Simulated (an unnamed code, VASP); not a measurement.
# One calculation of TlBi, two programs

Contents of INCAR:

```
PREC = Accurate
ENCUT = 500
EDIFF = 1E-6
ISMEAR = 0
SIGMA = 0.05
LREAL = F
LASPH = T
NELM = 120
ALGO = Normal
ISIF = 2
LWAVE = F
LCHARG = F
NBANDS = 21
GGA_COMPAT = F
```

Contents of KPOINTS:

```
regular mesh
0
Gamma
  4 4 4
```

Contents of POSCAR:

```
TlBi
1.0
    4.3306799138      0.0000000000      0.0000000000
    0.0000000000      4.3306799138      0.0000000000
    0.0000000000      0.0000000000      4.3306799138
Tl Bi
1 1
Direct
    0.0000000000      0.0000000000      0.0000000000
    0.5000000000      0.5000000000      0.5000000000
```

Input for the unnamed code:

```yaml
crystal:
  lattice:
    - [4.3306799138, 0.0, 0.0]
    - [0.0, 4.3306799138, 0.0]
    - [0.0, 0.0, 4.3306799138]
  atoms:
    - { symbol: Tl, position: [0.0, 0.0, 0.0] }
    - { symbol: Bi, position: [0.5, 0.5, 0.5] }
basis:
  ecutwfc: 420
kpoints:
  mp_grid: { grid: [4, 4, 4] }
hamiltonian:
  xc: lda
scf:
  occupations: { method: gaussian, width: 0.05 }
output:
  forces: true
  stress: true
  eigenvalues: true
```

Alike in both runs: task single point; functional LDA; k mesh 4 × 4 × 4; occupations gaussian, width 0.05 eV; no spin polarisation.

|  | VASP | unnamed code |
| --- | --- | --- |
| version | VASP 6.6.1 | unnamed code |
| potentials or method | VASP PAW LDA potentials, release 64 (Tl_d, Bi_d) | scalar-relativistic, plane waves, PAW |
| plane-wave cutoff (eV) | 500 | 420 |
| valence electrons in the cell | 28 | 28 |

```tsv
	VASP	unnamed code	unnamed code less VASP
gap on the k mesh at the Fermi level (eV)	none	none	-
pressure (GPa)	-7.5	-7.5	+0.02
```

LDA's correlation is that of Perdew and Zunger in VASP and of Perdew and Wang (1992) in the unnamed code. A gap of «none» marks a metal or a gap that the smearing closes.

The k mesh is coarse, so the values compare programs but aren't converged. Neither program's run includes spin-orbit coupling.

Time and hardware:

- unnamed code: 2.2 s of wall time on 1 thread of an Arm Neoverse N1, started by `dft run input.yaml --threads 1 --pin off --max-ram 1228MiB --backend cpu --events-out ev --progress --plain --runs-dir out`.

Each time is that of a single run on a shared host, so it is rough. A time includes anything else that the run computed. The unnamed code was a development build. These times show the scale of the cost.
